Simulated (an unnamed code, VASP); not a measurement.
One calculation of Ge, two programs

```
Ge
1.0
     0.00000    2.81077    2.81077
     2.81077    0.00000    2.81077
     2.81077    2.81077    0.00000
Ge
2
Direct
  0.00000 0.00000 0.00000
  0.25000 0.25000 0.25000
```

Alike in both runs: functional LDA; k mesh 12 × 12 × 12; occupations gaussian, width 0.1 eV; no spin polarisation.

The unnamed code relaxed the structure, and its values are those at the end. VASP's run is a single point on that final structure, the one shown.

|  | VASP | unnamed code |
| --- | --- | --- |
| version | VASP 6.6.1 | unnamed code |
| potentials or method | VASP PAW LDA potentials, release 64 (Ge_d), cutoff 500 eV | scalar-relativistic, plane waves, PAW |
| valence electrons in the cell | 28 | 28 |

The unnamed code gave:

```
gap on the k mesh at the Fermi level (eV) : none
pressure (GPa)                            : 0.0
```

Question: Which values does VASP return?

Answer: gap on the k mesh at the Fermi level (eV): none; pressure (GPa): 0.2.

LDA's correlation is that of Perdew and Zunger in VASP and of Perdew and Wang (1992) in the unnamed code. A gap of «none» marks a metal or a gap that the smearing closes.

Run times:

|  | unnamed code | VASP |
| --- | --- | --- |
| wall time | 3.3 s | not given |
| run on | 6 threads | 1 core |
| processor | Intel Xeon Platinum 8259CL (Skylake/Cascade Lake) | Intel Xeon 8259CL |
| launch command | `dft run input.yaml --threads 6 --pin off --max-ram 18432MiB --backend cpu --events-out ev --progress --plain --runs-dir out` | `mpirun -np 1 vasp_std > vasp.out` |

Each time is that of a single run on a host shared with other jobs, which can slow it. The unnamed code's time covers its whole relaxation, of 5 steps. The unnamed code was a development build.
